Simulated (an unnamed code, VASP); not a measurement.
# Two plane-wave programs on AlN

```
CELL_PARAMETERS angstrom
3.35776 0.00000 0.00000
-1.67888 2.90790 0.00000
0.00000 0.00000 4.20320
ATOMIC_POSITIONS crystal
Al 0.33333 0.66667 0.77188
Al 0.66667 0.33333 0.27188
N 0.33333 0.66667 0.20786
N 0.66667 0.33333 0.70786
```

Change from the starting cell: mode 4 frozen in at -0.173 Å, equal normal strain along x, y and z +0.0250.

Alike in both runs: task single point; functional LDA; k mesh 9 × 9 × 6; occupations gaussian, width 0.05 eV; no spin polarisation.

|  | VASP | unnamed code |
| --- | --- | --- |
| version | VASP 6.6.1 | unnamed code |
| potentials or method | VASP PAW LDA potentials, release 64 (Al, N), cutoff 520 eV | scalar-relativistic, plane waves, PAW |
| valence electrons in the cell | 16 | 16 |

|  | VASP | unnamed code | unnamed code less VASP |
| --- | --- | --- | --- |
| gap on the k mesh at the Fermi level (eV) | 3.37 | 3.37 | -0.004 |
| least direct gap on the mesh (eV) | 3.37 | 3.37 | -0.004 |
| pressure (GPa) | -7.4 | -7.9 | -0.54 |
| traceless stress, the component that is largest in VASP (GPa) | 21.33 | 21.04 | -0.287 |
| rms of the force components (eV/Å) | 0.730 | 0.703 | -0.0265 |

LDA's correlation is that of Perdew and Zunger in VASP and of Perdew and Wang (1992) in the unnamed code. Atom by atom the forces differ by 0.027 eV/Å (rms over components).

Run times:

- unnamed code: 0.96 s of wall time on 1 thread of an AMD EPYC 9R45 (Zen 5), started by `dft run input.yaml --threads 1 --pin off --max-ram 2048MiB --backend cpu --events-out ev --progress --plain --runs-dir out`.

Each time is that of a single run on a host shared with other jobs, which can slow it. A run may also have computed things that aren't shown. The unnamed code was a development build. These times show the scale of the cost.
